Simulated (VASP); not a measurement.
# CoSi (Pmma) in VASP: relaxation of cell and atoms with PBE

Aim: the relaxation of cell and atoms of CoSi with PBE.

Program: VASP 6.6.1. These are calculated values, not measurements. Logs are shortened: lines on timing, memory, paths and dates and some standing lists are left out, and cuts for length are marked.

## Step 1: The cell of the first run

The structure is orthorhombic, space group Pmma (No. 51). Conventional cell: a = 3.997 Å, b = 2.645 Å, c = 4.081 Å, α = 90.00°, β = 90.00°, γ = 90.00°. Within 3.3 Å of Co (site symmetry mm2) lie 8 Si at 2.43 to 2.45 Å and 6 Co at 2.51 to 3.24 Å. Within 3.3 Å of Si (site symmetry mm2) lie 8 Co at 2.43 to 2.45 Å and 6 Si at 2.52 to 3.24 Å.

## Step 2: Relaxation of cell and atoms, PBE

INCAR reads:

```
PREC = Accurate
ENCUT = 600
EDIFF = 1E-6
ISMEAR = 0
SIGMA = 0.1
LREAL = F
LASPH = T
NELM = 80
ALGO = Normal
ISIF = 3
LWAVE = F
LCHARG = F
GGA = PE
IBRION = 2
NSW = 90
EDIFFG = -0.04
```

KPOINTS reads:

```
Automatic mesh
0
Gamma
  4 6 4
```

POSCAR reads:

```
CoSi
1.0
    3.9971157174      0.0000000000      0.0000000000
    0.0000000000      2.6451501071      0.0000000000
    0.0000000000      0.0000000000      4.0810887367
Co Si
2 2
Direct
    0.7500000000      0.0000000000      0.6870000000
    0.2500000000      0.0000000000      0.3130000000
    0.7500000000      0.5000000000      0.1880000000
    0.2500000000      0.5000000000      0.8120000000
```

Potentials or basis: VASP PAW PBE potentials, release 64 (Co, Si).

The run is started by

```
> cat potpaw_PBE.64/Co/POTCAR potpaw_PBE.64/Si/POTCAR > POTCAR
> mpirun -np 1 vasp_std > vasp.out
```

OUTCAR:

```text
PREC = Accurate
   ENCUT = 600
   EDIFF = 1E-6
   ISMEAR = 0
   LREAL = F
   LASPH = T
   NELM = 80
   ISIF = 3
   GGA = PE
   IBRION = 2
   NSW = 90
   EDIFFG = -0.04

 ion  position               nearest neighbor table
   1  0.750  0.000  0.687-   3 2.43   3 2.43   3 2.44   3 2.44   4 2.45   4 2.45   4 2.45   4 2.45
                             2 2.51   2 2.51
   2  0.250  0.000  0.313-   4 2.43   4 2.43   4 2.44   4 2.44   3 2.45   3 2.45   3 2.45   3 2.45
                             1 2.51   1 2.51
   3  0.750  0.500  0.188-   1 2.43   1 2.43   1 2.44   1 2.44   2 2.45   2 2.45   2 2.45   2 2.45
                             4 2.52   4 2.52
   4  0.250  0.500  0.812-   2 2.43   2 2.43   2 2.44   2 2.44   1 2.45   1 2.45   1 2.45   1 2.45
                             3 2.52   3 2.52

  LATTYP: Found a simple orthorhombic cell.
 ALAT       =     2.6451501071
 B/A-ratio  =     1.5111111111
 C/A-ratio  =     1.5428571429

  Lattice vectors:

 A1 = (   0.0000000000,  -2.6451501071,   0.0000000000)
 A2 = (   3.9971157174,   0.0000000000,   0.0000000000)
 A3 = (   0.0000000000,   0.0000000000,   4.0810887367)

Analysis of symmetry for initial positions (statically):
=====================================================================
 Subroutine PRICEL returns:
 Original cell was already a primitive cell.

 Routine SETGRP: Setting up the symmetry group for a
 simple orthorhombic supercell.

 Subroutine GETGRP returns: Found  8 space group operations
 (whereof  4 operations were pure point group operations)
 out of a pool of  8 trial point group operations.

The static configuration has the point symmetry C_2h.
 The point group associated with its full space group is D_2h.

Analysis of symmetry for dynamics (positions and initial velocities):
=====================================================================
 Subroutine PRICEL returns:
 Original cell was already a primitive cell.

 Routine SETGRP: Setting up the symmetry group for a
 simple orthorhombic supercell.

 Subroutine GETGRP returns: Found  8 space group operations
 (whereof  4 operations were pure point group operations)
 out of a pool of  8 trial point group operations.

The dynamic configuration has the point symmetry C_2h.
 The point group associated with its full space group is D_2h.

 Subroutine INISYM returns: Found  8 space group operations
 (whereof  4 operations are pure point group operations),
 and found     1 'primitive' translations

----------------------------------------------------------------------------------------

                                     Primitive cell

  volume of cell :      43.1492

  direct lattice vectors                    reciprocal lattice vectors
     3.997115717  0.000000000  0.000000000     0.250180398  0.000000000  0.000000000
     0.000000000  2.645150107  0.000000000     0.000000000  0.378050379  0.000000000
     0.000000000  0.000000000  4.081088737     0.000000000  0.000000000  0.245032653

  length of vectors
     3.997115717  2.645150107  4.081088737     0.250180398  0.378050379  0.245032653

  position of ions in fractional coordinates (direct lattice)
     0.750000000  0.000000000  0.687000000
     0.250000000  0.000000000  0.313000000
     0.750000000  0.500000000  0.188000000
     0.250000000  0.500000000  0.812000000

  ion indices of the primitive-cell ions
   primitive index   ion index
                 1           1
                 2           2
                 3           3
                 4           4

----------------------------------------------------------------------------------------

 KPOINTS: Automatic mesh

Automatic generation of k-mesh.
 Grid dimensions read from file:
 generate k-points for:    4    6    4

 Generating k-lattice:

  Cartesian coordinates                     Fractional coordinates (reciprocal lattice)
     0.062545099  0.000000000  0.000000000     0.250000000  0.000000000  0.000000000
     0.000000000  0.063008396  0.000000000     0.000000000  0.166666667  0.000000000
     0.000000000  0.000000000  0.061258163     0.000000000  0.000000000  0.250000000

  Length of vectors
     0.062545099  0.063008396  0.061258163

  Shift w.r.t. Gamma in fractional coordinates (k-lattice)
     0.000000000  0.000000000  0.000000000

 Subroutine IBZKPT returns following result:
 ===========================================

 Found     36 irreducible k-points:

 Following reciprocal coordinates:
            Coordinates               Weight
  0.000000  0.000000  0.000000      1.000000
  0.250000  0.000000  0.000000      2.000000
  0.500000  0.000000  0.000000      1.000000
  0.000000  0.166667  0.000000      2.000000
  0.250000  0.166667  0.000000      4.000000
  0.500000  0.166667  0.000000      2.000000
[... 16 lines left out ...]
  0.250000  0.500000  0.250000      4.000000
  0.500000  0.500000  0.250000      2.000000
 [... further k-points ...]
   k-points           NKPTS =     36   k-points in BZ     NKDIM =     36   number of bands    NBANDS=     17
   number of dos      NEDOS =    301   number of ions     NIONS =      4
   total plane-waves  NPLWV =  27648
   dimension x,y,z NGX =    32 NGY =   24 NGZ =   36
   dimension x,y,z NGXF=    64 NGYF=   48 NGZF=   72
   ions per type =               2   2
   NGX,Y,Z   is equivalent  to a cutoff of  13.31, 15.08, 14.66 a.u.
   NGXF,Y,Z  is equivalent  to a cutoff of  26.62, 30.17, 29.33 a.u.
 SYSTEM =  unknown system
   PREC   = accura    normal or accurate (medium, high low for compatibility)
   ISTART =      0    job   : 0-new  1-cont  2-samecut
   ICHARG =      2    charge: 1-file 2-atom 10-const
   ISPIN  =      1    spin polarized calculation?
   LNONCOLLINEAR =      F non collinear calculations
   LSORBIT =      F    spin-orbit coupling
   LASPH  =      T    aspherical Exc in radial PAW
   ENCUT  =  600.0 eV  44.10 Ry    6.64 a.u.   7.98  5.28  8.15*2*pi/ulx,y,z
   NELM   =     80;   NELMIN=  2; NELMDL= -5     # of ELM steps
   EDIFF  = 0.1E-05   stopping-criterion for ELM
   LREAL  =      F    real-space projection
   EDIFFG = -.4E-01   stopping-criterion for IOM
   NSW    =     90    number of steps for IOM
   IBRION =      2    ionic relax: 0-MD 1-quasi-New 2-CG
   NFREE  =      1    steps in history (QN), initial steepest desc. (CG)
   ISIF   =      3    stress and relaxation
   ISYM   =      2    0-nonsym 1-usesym 2-fastsym
   POTIM  = 0.5000    time-step for ionic-motion
   TEBEG  =    0.0;   TEEND  =   0.0 temperature during run
   PSTRESS=    0.0 pullay stress
   NELECT =      26.0000    total number of electrons
   NUPDOWN=      -1.0000    fix difference up-down
   EMIN   =  10.00;   EMAX   =-10.00  energy-range for DOS
   EFERMI =   0.00;   METHOD = LEGACY
   ISMEAR =     0;   SIGMA  =   0.10  broadening in eV -4-tet -1-fermi 0-gaus
   EFERMI_NEDOS =   21; number of points for ismear=-14 and -15
   IALGO  =     38    algorithm
   IMIX   =      4    mixing-type and parameters
     AMIX     =   0.40;   BMIX     =  1.00
     AMIX_MAG =   1.60;   BMIX_MAG =  1.00
  volume/ion in A,a.u.               =      10.79        72.80
  Fermi-wavevector in a.u.,A,eV,Ry     =   1.382743  2.613006 26.014057  1.911979
  Thomas-Fermi vector in A             =   2.507406
   LORBIT       =      0    0 simple, 1 ext, 2 COOP (PROOUT), +10 PAW based schemes
   GGA     = PE    functional components
   LHFCALC =     F    Hartree Fock is set to
   AEXX    =    0.0000 exact exchange contribution
   IVDW    =     0    specifies the selected vdW correction
   LEPSILON=     F    determine dielectric tensor
   LRPA    =     F    only Hartree local field effects (RPA)
 conjugate gradient relaxation of ions
 non-spin polarized calculation
 Gauss-broadening in eV      SIGMA  =   0.10
  energy-cutoff  :      600.00
  volume of cell :       43.15
 maximum number of plane-waves:      1472
 NGX is ok and might be reduce to    32
   NGX = 15   NGY = 11   NGZ = 17

--------------------------------------- Ionic step        1  -------------------------------------------

 number of electron      25.9999994 magnetization

 Free energy of the ion-electron system (eV)
  ---------------------------------------------------
  ext. energy  EPLUGINS =         0.00000000
  ---------------------------------------------------
  free energy    TOTEN  =       -26.32628794 eV

  energy without entropy =      -26.31589839  energy(sigma->0) =      -26.32109316

------------------------ aborting loop because EDIFF is reached ----------------------------------------

  FORCE on cell =-STRESS in cart. coord.  units (eV):
  Direction    XX          YY          ZZ          XY          YZ          ZX
  --------------------------------------------------------------------------------------
  -------------------------------------------------------------------------------------
  Total        1.3932268     -2.6333640      0.7792414      0.0000000      0.0000000      0.0000000
  in kB       51.7320079    -97.7796304     28.9340698      0.0000000      0.0000000      0.0000000
  external PRESSURE =      -5.7045176 kB  Pullay stress =       0.0000000 kB
[... 95 lines left out ...]
  FREE ENERGIE OF THE ION-ELECTRON SYSTEM (eV)
  ---------------------------------------------------
  free  energy   TOTEN  =       -26.4611274021 eV

  energy  without entropy=      -26.4522077875  energy(sigma->0) =      -26.45666759

[... ionic steps 4 to 8 ...]

--------------------------------------- Ionic step        9  -------------------------------------------

 number of electron      26.0000001 magnetization

------------------------ aborting loop because EDIFF is reached ----------------------------------------

  FORCE on cell =-STRESS in cart. coord.  units (eV):
  Direction    XX          YY          ZZ          XY          YZ          ZX
  --------------------------------------------------------------------------------------
  -------------------------------------------------------------------------------------
  Total       -0.0202107     -0.3550432      0.1771266      0.0000000      0.0000000     -0.0000000
  in kB       -0.7540738    -13.2468587      6.6086903      0.0000000      0.0000000     -0.0000000
  external PRESSURE =      -2.4640807 kB  Pullay stress =       0.0000000 kB
[... 61 lines left out ...]
  energy  without entropy=      -26.5242963218  energy(sigma->0) =      -26.53099452

--------------------------------------- Ionic step       11  -------------------------------------------

 number of electron      26.0000000 magnetization

 Free energy of the ion-electron system (eV)
  ---------------------------------------------------
  ext. energy  EPLUGINS =         0.00000000
  ---------------------------------------------------
  free energy    TOTEN  =       -26.53847586 eV

  energy without entropy =      -26.52567695  energy(sigma->0) =      -26.53207641

 E-fermi :  12.7253     XC(G=0): -12.9568

 val. band max:       12.7163644700   @ k =   0.2500   0.1667   0.5000
 cond. band min:      12.7910394854   @ k =   0.0000   0.3333   0.0000
 fundamental gap:      0.0746750154
 Fermi energy:        12.7253479368

 k-point     1 :       0.0000    0.0000    0.0000
  band No.  band energies     occupation
      1      -1.4319      2.00000
      2       3.9206      2.00000
      3       7.1510      2.00000
      4       7.2820      2.00000
      5       8.7493      2.00000
      6       9.0922      2.00000
[... 9 lines left out ...]
     16      15.1410      0.00000
     17      15.5913      0.00000
[... 443 lines left out ...]
      1       4.7602      2.00000
      2       4.7602      2.00000
      3       6.5784      2.00000
      4       6.5784      2.00000
      5       8.2309      2.00000
      6       8.2309      2.00000
[... 9 lines left out ...]
     16      14.6931      0.00000
     17      15.6466      0.00000

 [... further k-points ...]
[... 5 lines left out ...]
  --------------------------------------------------------------------------------------
  -------------------------------------------------------------------------------------
  Total       -0.0470005     -0.0048861      0.0538205      0.0000000      0.0000000      0.0000000
  in kB       -1.7558497     -0.1825367      2.0106314      0.0000000      0.0000000      0.0000000
  external PRESSURE =       0.0240817 kB  Pullay stress =       0.0000000 kB
[... 19 lines left out ...]
  FREE ENERGIE OF THE ION-ELECTRON SYSTEM (eV)
  ---------------------------------------------------
  free  energy   TOTEN  =       -26.5384758620 eV

  energy  without entropy=      -26.5256769506  energy(sigma->0) =      -26.53207641

 reached required accuracy - stopping structural energy minimisation
```

Run time: 2.6 min. Hardware: 1 thread of Intel Xeon Platinum 8375C at 2.90GHz (Ice Lake), shared host; peak memory 0.19 GiB.

What came out:

| Item | Value |
| --- | --- |
| Free energy | -26.5385 eV |
| Relaxed volume | 10.72 Å³/atom |
| Relaxed cell | a = 4.026 Å, b = 2.608 Å, c = 4.085 Å, α = 90.00°, β = 90.00°, γ = 90.00° |
| Space group after relaxing (to 0.1 Å) | Pmma (No. 51) |
| Energy gained by relaxing | 53.0 meV/atom |
| Ionic steps | 11 |
| Pressure after relaxing | 0.0 GPa |
| Largest force after relaxing | 0.004 eV/Å |
| Band gap on the k mesh | zero (bands 13 and 14 overlap by 1.52 eV) |

Forces on the atoms (eV/Å):
```
Co   0.000  0.000  0.004
Co   0.000  0.000 -0.004
Si   0.000  0.000 -0.004
Si   0.000  0.000  0.004
```

The path:
```tsv
step	energy change (eV)	largest force (eV/Å)	pressure (GPa)	volume (Å³)
1	0.0000	0.7411	-0.57	43.15
2	-0.1300	0.4273	0.21	42.88
3	-0.1348	0.3642	0.69	42.81
4	-0.1636	0.2450	-0.97	43.07
5	-0.1892	0.1788	-2.95	43.45
6	-0.1814	0.1192	-5.67	44.21
7	-0.1953	0.1394	-4.32	43.79
8	-0.2087	0.0992	-1.64	43.22
9	-0.2103	0.0840	-0.25	42.94
10	-0.2114	0.0539	-0.19	42.92
11	-0.2122	0.0040	0.00	42.89
```

Final structure:
```xyz
4
Lattice="4.0265 0.0000 0.0000 0.0000 2.6077 0.0000 0.0000 0.0000 4.0845" Properties=species:S:1:pos:R:3 pbc="T T T"
Co    3.0199    0.0000    2.9406
Co    1.0066    0.0000    1.1439
Si    3.0199    1.3038    0.9227
Si    1.0066    1.3038    3.1618
```

Caveat: the k points lie up to 0.40 Å⁻¹ apart in the final cell, too coarse for converged energies and pressures of a metal; the run has no spin polarisation.
